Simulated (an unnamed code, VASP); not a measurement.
**Zn in VASP and in the unnamed code**

```
Zn
1.0
     2.67000    0.00000    0.00000
    -1.33500    2.31229    0.00000
     0.00000    0.00000    4.96600
Zn
2
Direct
  0.33333 0.66667 0.25000
  0.66667 0.33333 0.75000
```

Alike in both runs: task relaxation of cell and atoms; functional PBE; k mesh 18 × 18 × 8; occupations gaussian, width 0.1 eV; no spin polarisation.

|  | VASP | unnamed code |
| --- | --- | --- |
| version | VASP 6.6.1 | unnamed code |
| potentials or method | VASP PAW PBE potentials, release 64 (Zn) | scalar-relativistic, plane waves, PAW |
| plane-wave cutoff (eV) | 600 | 420 |
| valence electrons in the cell | 24 | 24 |

```tsv
	VASP	unnamed code	unnamed code less VASP
gap on the k mesh at the Fermi level, each at its own relaxed structure (eV)	none	none	-
relaxed volume (Å³/atom)	15.38	15.34	-0.040
relaxed length of the cell vector where the two differ most in proportion (Å)	2.637	2.633	-0.0036
```

A gap of «none» marks a metal or a gap that the smearing closes.

How long it took:

- unnamed code: 27 s of wall time on 1 thread (processor not recorded), started by `dft run input.yaml --threads 1 --pin off --max-ram 2560MiB --backend cpu --events-out ev --progress --plain --runs-dir out`.

Each time is that of a single run on a host shared with other jobs, which can slow it. The unnamed code's time covers its whole relaxation, of 6 steps. The unnamed code was a development build.
